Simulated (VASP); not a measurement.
A run of VASP 6.6.1 is set up as follows.

INCAR

```
PREC = Accurate ; ENCUT = 520
EDIFF = 1E-6 ; ISMEAR = 0
SIGMA = 0.01 ; LREAL = F
LASPH = T ; NELM = 100
ALGO = Normal ; ISIF = 2
LWAVE = F ; LCHARG = F
GGA = PE ; NBANDS = 11
```

The input KPOINTS:

```
regular mesh
0
Gamma
  8 8 8
```

POSCAR

```
MgO
1.0
    0.0000000000      2.1021674155      2.1021674155
    2.1021674155      0.0000000000      2.1021674155
    2.1021674155      2.1021674155      0.0000000000
Mg O
1 1
Direct
    0.0000000000      0.0000000000      0.0000000000
    0.5000000000      0.5000000000      0.5000000000
```

Potentials or basis: VASP PAW PBE potentials, release 64 (Mg, O).

Launch:

```bash
$ cat potpaw_PBE.64/Mg/POTCAR potpaw_PBE.64/O/POTCAR > POTCAR
$ mpirun -np 1 vasp_std > vasp.out
```

Question: What does it give for the band gap on the k mesh?

Answer: 4.78 eV.

Question: Predict the pressure.

Answer: 4.9 GPa.

Caveat: the cell stands under pressure.

Timing: the PBE single point behind this (2 atoms in its input) took 7.3 s on one MPI rank of Intel Xeon Platinum 8488C (Sapphire Rapids). The host was shared, so the time is rough.
